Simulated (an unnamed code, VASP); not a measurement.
**One calculation of La, two programs**

Contents of INCAR:

```
SYSTEM = La
  ALGO = Normal
  EDIFF = 1E-6
  ENCUT = 520
  GGA = CA
  ISIF = 2
  ISMEAR = -1
  LASPH = .True.
  LCHARG = .False.
  LREAL = .False.
  LWAVE = .False.
  NBANDS = 24
  NELM = 100
  PREC = Accurate
  SIGMA = 0.1
```

KPOINTS

```
k-points
0
Gamma
  7 7 10
  0 0 0
```

File POSCAR:

```
La
1.0
    5.4892488382      0.0000000000      0.0000000000
   -2.7446244191      4.7538289416      0.0000000000
    0.0000000000      0.0000000000      3.2886074452
La
3
Direct
    1.0000000000      1.0000000000      0.0000000000
    0.3333333333      0.6666666667      0.5000000000
    0.6666666667      0.3333333333      0.5000000000
```

Input for the unnamed code:

```yaml
crystal:
  lattice:
    - [5.4892488382, 0.0, 0.0]
    - [-2.7446244191, 4.7538289416, 0.0]
    - [0.0, 0.0, 3.2886074452]
  atoms:
    - { symbol: La, position: [1.0, 1.0, 0.0] }
    - { symbol: La, position: [0.3333333333, 0.6666666667, 0.5] }
    - { symbol: La, position: [0.6666666667, 0.3333333333, 0.5] }
hamiltonian:
  xc: lda
  pseudopotentials:
    kind: paw
    paw:
      La: "pseudopotentials/La.paw"
basis:
  ecutwfc: 420
  fft_grid_basis: typed
kpoints:
  mp_grid: { grid: [7, 7, 10], shift: [0, 0, 0] }
magnetization:
  spin_polarized: false
scf:
  occupations: { method: fermi_dirac, width: 0.1 }
  lower_state_search: "off"
output:
  stress: true
  write_density: true
  write_potential: true
  elf: true
  volumetric_format: npy
```

Alike in both runs: task single point; functional LDA; k mesh 7 × 7 × 10; occupations fermi-dirac, width 0.1 eV; no spin polarisation.

|  | VASP | unnamed code |
| --- | --- | --- |
| version | VASP 6.6.1 | unnamed code |
| potentials or method | VASP PAW LDA potentials, release 64 (La) | plane waves (420 eV) with PAW, scalar-relativistic |
| plane-wave cutoff (eV) | 520 | 420 |
| valence electrons in the cell | 33 | 33 |

|  | VASP | unnamed code | unnamed code less VASP |
| --- | --- | --- | --- |
| pressure (GPa) | 4.5 | 4.6 | +0.14 |

The unnamed code warns that its potentials were made for another functional, while VASP's fit it. LDA's correlation is that of Perdew and Zunger in VASP and of Perdew and Wang (1992) in the unnamed code.

Neither program's run includes spin-orbit coupling.
